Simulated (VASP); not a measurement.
# Cs2Sb3 (Fmmm) in VASP: single point with PBE

Aim: the single point of Cs2Sb3 with PBE.

Program: VASP 6.6.1. These are calculated values, not measurements. Logs are shortened: lines on timing, memory, paths and dates and some standing lists are left out, and cuts for length are marked.

## 1. The cell of the first run

Symmetry: Fmmm, No. 69, orthorhombic system. The conventional cell has a = 9.666 Å, b = 10.343 Å, c = 15.695 Å, α = 90.00°, β = 90.00°, γ = 90.00°. Within 4.9 Å of Cs (site symmetry m2m) lie 10 Sb at 3.72 to 3.80 Å and 7 Cs at 4.51 to 4.88 Å. Within 5.2 Å of Cs (site symmetry 222) lie 8 Sb at 3.81 to 3.88 Å and 8 Cs at 4.62 to 5.17 Å. Within 3.0 Å of Sb (site symmetry m) lie 2 Sb at 2.31 to 2.32 Å. Sb (site symmetry mm2) has 2 Sb at 2.32 Å within 3.1 Å.

## 2. Single point, PBE

Contents of INCAR:

```
PREC = Accurate
ENCUT = 520
EDIFF = 1E-6
ISMEAR = -1
SIGMA = 0.1
LREAL = False
LASPH = True
NELM = 60
ALGO = Normal
ISIF = 2
LWAVE = False
LCHARG = True
GGA = PE
LELF = True
LVHAR = True
NBANDS = 44
```

Contents of KPOINTS:

```
Automatic mesh
0
Gamma
  5 5 5
```

Contents of POSCAR:

```
Cs2Sb3
1.0
   -5.1716560000      0.0000000000      4.8331730000
    5.1716560000      0.0000000000      4.8331730000
    0.0000000000      7.8473350000      4.8331730000
Cs Sb
4 6
Direct
    0.7180000000      0.2820000000      0.0000000000
    0.2820000000      0.7180000000      0.0000000000
    0.7500000000      0.2500000000      0.5000000000
    0.2500000000      0.7500000000      0.5000000000
    0.1333000000      0.1333000000      0.1470000000
    0.2803000000      0.2803000000      0.8530000000
    0.8667000000      0.8667000000      0.8530000000
    0.7197000000      0.7197000000      0.1470000000
    0.8519000000      0.8519000000      0.2962000000
    0.1481000000      0.1481000000      0.7038000000
```

Potentials or basis: VASP PAW PBE potentials, release 64 (Cs_sv, Sb).

Run with:

```bash
cat potpaw_PBE.64/Cs_sv/POTCAR potpaw_PBE.64/Sb/POTCAR > POTCAR
mpirun -np 1 vasp_std > vasp.out
```

OUTCAR:

```text
PREC = Accurate
   ENCUT = 520
   EDIFF = 1E-6
   ISMEAR = -1
   LREAL = False
   LASPH = True
   NELM = 60
   ISIF = 2
   GGA = PE

 ion  position               nearest neighbor table
   1  0.718  0.282  0.000-
   2  0.282  0.718  0.000-
   3  0.750  0.250  0.500-
   4  0.250  0.750  0.500-
   5  0.133  0.133  0.147-   6 2.31   9 2.32
   6  0.280  0.280  0.853-   5 2.31  10 2.32
   7  0.867  0.867  0.853-   8 2.31  10 2.32
   8  0.720  0.720  0.147-   7 2.31   9 2.32
   9  0.852  0.852  0.296-   5 2.32   8 2.32
  10  0.148  0.148  0.704-   6 2.32   7 2.32

  LATTYP: Found a face centered orthorhombic cell.
 ALAT       =     9.6663460000
 B/A-ratio  =     1.0700332887
 C/A-ratio  =     1.6236404118

  Lattice vectors:

 A1 = (   5.1716560000,   7.8473350000,   0.0000000000)
 A2 = (   0.0000000000,   7.8473350000,   4.8331730000)
 A3 = (   5.1716560000,   0.0000000000,   4.8331730000)

Analysis of symmetry for initial positions (statically):
=====================================================================
 Subroutine PRICEL returns:
 Original cell was already a primitive cell.

 Routine SETGRP: Setting up the symmetry group for a
 face centered orthorhombic supercell.

 Subroutine GETGRP returns: Found  8 space group operations
 (whereof  8 operations were pure point group operations)
 out of a pool of  8 trial point group operations.

The static configuration has the point symmetry D_2h.

Analysis of symmetry for dynamics (positions and initial velocities):
=====================================================================
 Subroutine PRICEL returns:
 Original cell was already a primitive cell.

 Routine SETGRP: Setting up the symmetry group for a
 face centered orthorhombic supercell.

 Subroutine GETGRP returns: Found  8 space group operations
 (whereof  8 operations were pure point group operations)
 out of a pool of  8 trial point group operations.

The dynamic configuration has the point symmetry D_2h.

 Subroutine INISYM returns: Found  8 space group operations
 (whereof  8 operations are pure point group operations),
 and found     1 'primitive' translations

----------------------------------------------------------------------------------------

                                     Primitive cell

  volume of cell :     392.2963

  direct lattice vectors                    reciprocal lattice vectors
    -5.171656000  0.000000000  4.833173000    -0.096680831 -0.063715898  0.103451708
     5.171656000  0.000000000  4.833173000     0.096680831 -0.063715898  0.103451708
     0.000000000  7.847335000  4.833173000     0.000000000  0.127431797  0.000000000

  length of vectors
     7.078530005  7.078530005  9.216302287     0.155271229  0.155271229  0.127431797

  position of ions in fractional coordinates (direct lattice)
     0.718000000  0.282000000  0.000000000
     0.282000000  0.718000000  0.000000000
     0.750000000  0.250000000  0.500000000
     0.250000000  0.750000000  0.500000000
     0.133300000  0.133300000  0.147000000
     0.280300000  0.280300000  0.853000000
     0.866700000  0.866700000  0.853000000
     0.719700000  0.719700000  0.147000000
     0.851900000  0.851900000  0.296200000
     0.148100000  0.148100000  0.703800000

  ion indices of the primitive-cell ions
   primitive index   ion index
                 1           1
                 2           2
                 3           3
                 4           4
                 5           5
                 6           6
                 7           7
                 8           8
                 9           9
                10          10

----------------------------------------------------------------------------------------

 KPOINTS: Automatic mesh

Automatic generation of k-mesh.
 Grid dimensions read from file:
 generate k-points for:    5    5    5

 Generating k-lattice:

  Cartesian coordinates                     Fractional coordinates (reciprocal lattice)
    -0.019336166 -0.012743180  0.020690342     0.200000000  0.000000000  0.000000000
     0.019336166 -0.012743180  0.020690342     0.000000000  0.200000000  0.000000000
     0.000000000  0.025486359  0.000000000     0.000000000  0.000000000  0.200000000

  Length of vectors
     0.031054246  0.031054246  0.025486359

  Shift w.r.t. Gamma in fractional coordinates (k-lattice)
     0.000000000  0.000000000  0.000000000

 Subroutine IBZKPT returns following result:
 ===========================================

 Found     27 irreducible k-points:

 Following reciprocal coordinates:
            Coordinates               Weight
  0.000000  0.000000  0.000000      1.000000
  0.200000  0.000000 -0.000000      8.000000
  0.400000 -0.000000 -0.000000      8.000000
  0.200000  0.200000 -0.000000      4.000000
  0.400000  0.200000  0.000000      8.000000
 -0.400000  0.200000  0.000000      8.000000
[... 16 lines left out ...]
 -0.200000 -0.000000  0.400000      4.000000
 -0.400000  0.200000  0.400000      4.000000
 [... further k-points ...]
   k-points           NKPTS =     27   k-points in BZ     NKDIM =     27   number of bands    NBANDS=     44
   number of dos      NEDOS =    301   number of ions     NIONS =     10
   total plane-waves  NPLWV = 204120
   dimension x,y,z NGX =    54 NGY =   54 NGZ =   70
   dimension x,y,z NGXF=   108 NGYF=  108 NGZF=  140
   ions per type =               4   6
   NGX,Y,Z   is equivalent  to a cutoff of  12.68, 12.68, 12.63 a.u.
   NGXF,Y,Z  is equivalent  to a cutoff of  25.36, 25.36, 25.25 a.u.
 SYSTEM =  unknown system
   PREC   = accura    normal or accurate (medium, high low for compatibility)
   ISTART =      0    job   : 0-new  1-cont  2-samecut
   ICHARG =      2    charge: 1-file 2-atom 10-const
   ISPIN  =      1    spin polarized calculation?
   LNONCOLLINEAR =      F non collinear calculations
   LSORBIT =      F    spin-orbit coupling
   LASPH  =      T    aspherical Exc in radial PAW
   ENCUT  =  520.0 eV  38.22 Ry    6.18 a.u.  13.16 13.16 17.14*2*pi/ulx,y,z
   NELM   =     60;   NELMIN=  2; NELMDL= -5     # of ELM steps
   EDIFF  = 0.1E-05   stopping-criterion for ELM
   LREAL  =      F    real-space projection
   EDIFFG = 0.1E-04   stopping-criterion for IOM
   NSW    =      0    number of steps for IOM
   IBRION =     -1    ionic relax: 0-MD 1-quasi-New 2-CG
   NFREE  =      0    steps in history (QN), initial steepest desc. (CG)
   ISIF   =      2    stress and relaxation
   ISYM   =      2    0-nonsym 1-usesym 2-fastsym
   POTIM  = 0.5000    time-step for ionic-motion
   TEBEG  =    0.0;   TEEND  =   0.0 temperature during run
   PSTRESS=    0.0 pullay stress
   NELECT =      66.0000    total number of electrons
   NUPDOWN=      -1.0000    fix difference up-down
   EMIN   =  10.00;   EMAX   =-10.00  energy-range for DOS
   EFERMI =   0.00;   METHOD = LEGACY
   ISMEAR =    -1;   SIGMA  =   0.10  broadening in eV -4-tet -1-fermi 0-gaus
   EFERMI_NEDOS =   21; number of points for ismear=-14 and -15
   IALGO  =     38    algorithm
   IMIX   =      4    mixing-type and parameters
     AMIX     =   0.40;   BMIX     =  1.00
     AMIX_MAG =   1.60;   BMIX_MAG =  1.00
  volume/ion in A,a.u.               =      39.23       264.73
  Fermi-wavevector in a.u.,A,eV,Ry     =   0.903756  1.707852 11.112909  0.816776
  Thomas-Fermi vector in A             =   2.027121
   LORBIT       =      0    0 simple, 1 ext, 2 COOP (PROOUT), +10 PAW based schemes
   GGA     = PE    functional components
   LHFCALC =     F    Hartree Fock is set to
   AEXX    =    0.0000 exact exchange contribution
   IVDW    =     0    specifies the selected vdW correction
   LEPSILON=     F    determine dielectric tensor
   LRPA    =     F    only Hartree local field effects (RPA)
 non-spin polarized calculation
  energy-cutoff  :      520.00
  volume of cell :      392.30
 maximum number of plane-waves:     10588
 NGX is ok and might be reduce to    54

 number of electron      65.9999999 magnetization

 Free energy of the ion-electron system (eV)
  ---------------------------------------------------
  ext. energy  EPLUGINS =         0.00000000
  ---------------------------------------------------
  free energy    TOTEN  =       -21.89392179 eV

  energy without entropy =      -21.89036778  energy(sigma->0) =      -21.89214479

 E-fermi :   4.8608     XC(G=0):  -8.2627

 val. band max:        4.4626973324   @ k =   0.4000   0.4000  -0.0000
 cond. band min:       5.3243789857   @ k =  -0.4000   0.4000   0.0000
 fundamental gap:      0.8616816533
 Fermi energy:         4.8607966621

 k-point     1 :       0.0000    0.0000    0.0000
  band No.  band energies     occupation
      1     -18.1183      2.00000
      2     -18.0957      2.00000
      3     -17.9871      2.00000
      4     -17.9593      2.00000
      5      -9.1410      2.00000
      6      -7.7680      2.00000
[... 36 lines left out ...]
     43       8.4220      0.00000
     44       8.4775      0.00000

 k-point     2 :       0.2000    0.0000   -0.0000
  band No.  band energies     occupation
      1     -18.1157      2.00000
      2     -18.0975      2.00000
      3     -17.9852      2.00000
      4     -17.9616      2.00000
      5      -9.1639      2.00000
      6      -7.7577      2.00000
[... 36 lines left out ...]
     43       8.1456      0.00000
     44       8.2602      0.00000

 k-point     3 :       0.4000   -0.0000   -0.0000
  band No.  band energies     occupation
      1     -18.1094      2.00000
      2     -18.1024      2.00000
      3     -17.9806      2.00000
      4     -17.9668      2.00000
      5      -9.2000      2.00000
      6      -7.7416      2.00000
[... 36 lines left out ...]
     43       7.9567      0.00000
     44       8.1554      0.00000

 k-point     4 :       0.2000    0.2000   -0.0000
  band No.  band energies     occupation
      1     -18.1118      2.00000
      2     -18.1002      2.00000
      3     -17.9843      2.00000
      4     -17.9633      2.00000
      5      -9.1895      2.00000
      6      -7.7472      2.00000
[... 882 lines left out ...]
     43       8.2691      0.00000
     44       8.3069      0.00000

 k-point    23 :      -0.2000   -0.0000    0.4000
  band No.  band energies     occupation
      1     -18.1125      2.00000
      2     -18.0978      2.00000
      3     -17.9885      2.00000
      4     -17.9614      2.00000
      5      -9.1793      2.00000
      6      -7.7154      2.00000
[... 36 lines left out ...]
     43       8.1003      0.00000
     44       8.2076      0.00000

 k-point    24 :      -0.4000    0.2000    0.4000
  band No.  band energies     occupation
      1     -18.1087      2.00000
      2     -18.1014      2.00000
      3     -17.9806      2.00000
      4     -17.9682      2.00000
      5      -9.2113      2.00000
      6      -7.7725      2.00000
[... 36 lines left out ...]
     43       7.9732      0.00000
     44       8.1986      0.00000

 [... further k-points ...]
[... 5 lines left out ...]
  --------------------------------------------------------------------------------------
  -------------------------------------------------------------------------------------
  Total        7.9536354     66.6465416     64.9869017      0.0000000      0.0000000      0.0000000
  in kB       32.4834464    272.1911760    265.4130398      0.0000000      0.0000000      0.0000000
  external PRESSURE =     190.0292207 kB  Pullay stress =       0.0000000 kB

 VOLUME and BASIS-vectors are now :
 -----------------------------------------------------------------------------
  energy-cutoff  :      520.00
  volume of cell :      392.30
      direct lattice vectors                 reciprocal lattice vectors
    -5.171656000  0.000000000  4.833173000    -0.096680831 -0.063715898  0.103451708
     5.171656000  0.000000000  4.833173000     0.096680831 -0.063715898  0.103451708
     0.000000000  7.847335000  4.833173000     0.000000000  0.127431797  0.000000000

 POSITION                                       TOTAL-FORCE (eV/Angst)
 -----------------------------------------------------------------------------------
     -2.25484      0.00000      4.83317         0.283254     -0.000000     -0.000000
      2.25484      0.00000      4.83317        -0.283254      0.000000     -0.000000
     -2.58583      3.92367      7.24976        -0.000000     -0.000000     -0.000000
      2.58583      3.92367      7.24976        -0.000000      0.000000     -0.000000
      0.00000      1.15356      1.99900        -0.000000      4.515767      7.360907
      0.00000      6.69378      6.83217        -0.000000     -4.515767      7.360907
      0.00000      6.69378     12.50052        -0.000000     -4.515767     -7.360907
      0.00000      1.15356      7.66735        -0.000000      4.515767     -7.360907
      0.00000      2.32438      9.66635        -0.000000      8.672397     -0.000000
      0.00000      5.52295      4.83317        -0.000000     -8.672397      0.000000
 -----------------------------------------------------------------------------------
    total drift:                               -0.000000     -0.000000     -0.000000

  FREE ENERGIE OF THE ION-ELECTRON SYSTEM (eV)
  ---------------------------------------------------
  free  energy   TOTEN  =       -21.8939217943 eV

  energy  without entropy=      -21.8903677818  energy(sigma->0) =      -21.89214479
```

Run time: 12 min. Hardware: 1 thread of Intel Xeon Platinum 8375C at 2.90GHz (Ice Lake), shared host; peak memory 0.7 GiB.

What came out:

```yaml
Free_energy: -21.8939 eV
Pressure: 19.0 GPa
Largest_force: 8.672 eV/Å
Band_gap_on_the_k_mesh: 0.86 eV (least direct gap 0.90 eV)
```

Forces on the atoms (eV/Å):
```
Cs   0.283  0.000  0.000
Cs  -0.283  0.000  0.000
Cs   0.000  0.000  0.000
Cs   0.000  0.000  0.000
Sb   0.000  4.516  7.361
Sb   0.000 -4.516  7.361
Sb   0.000 -4.516 -7.361
Sb   0.000  4.516 -7.361
Sb   0.000  8.672  0.000
Sb   0.000 -8.672  0.000
```

Caveat: the stress differs along the axes, from 3 to 27 GPa; spin-orbit coupling is left out, which moves the levels of the heavy elements; forces of over 1 eV/Å act on the atoms, so gaps and moduli don't describe the material at rest. A k mesh can miss the band edges.
